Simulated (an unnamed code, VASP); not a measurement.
# InAs in VASP and in the unnamed code

```
In As
1.0
     4.17087    0.00000    0.00000
    -2.08544    3.61208    0.00000
     0.00000    0.00000    9.13435
In As
3 3
Cartesian
  -1.0427 1.8060 1.5224
  1.0427 1.8060 7.6120
  2.0854 0.0000 4.5672
  1.0427 1.8060 3.0448
  2.0854 0.0000 0.0000
  -1.0427 1.8060 6.0896
```

Alike in both runs: task relaxation of cell and atoms; functional PBE; k mesh 6 × 6 × 2; occupations gaussian, width 0.1 eV; no spin polarisation.

|  | VASP | unnamed code |
| --- | --- | --- |
| version | VASP 6.6.1 | unnamed code |
| potentials or method | VASP PAW PBE potentials, release 64 (In_d, As) | scalar-relativistic, plane waves, PAW |
| plane-wave cutoff (eV) | 600 | 420 |
| valence electrons in the cell | 54 | 84 |

The unnamed code gave:

```
gap on the k mesh at the Fermi level, each at its own relaxed structure (eV)  : 0.24
relaxed volume (Å³/atom)                                                      : 26.41
relaxed length of the cell vector where the two differ most in proportion (Å) : 4.349
```

Q: Estimate VASP's values.

A: gap on the k mesh at the Fermi level, each at its own relaxed structure (eV): 0.26; relaxed volume (Å³/atom): 26.54; relaxed length of the cell vector where the two differ most in proportion (Å): 4.366.

VASP's potentials hold 54 valence electrons a cell and the unnamed code's 84, so a difference there can come from the potentials and not from the codes.

Noted on VASP's run: the volume moved by over 15 %.

How long it took:

- unnamed code: 33 s of wall time on 1 thread of an Arm Neoverse V2, started by `dft run input.yaml --threads 1 --pin off --max-ram 2560MiB --backend cpu --events-out ev --progress --plain --runs-dir out`.

Each run was timed once on a shared host, so it is rough. The unnamed code's time covers its whole relaxation, of 4 steps. The unnamed code was a development build. These times show the scale of the cost.
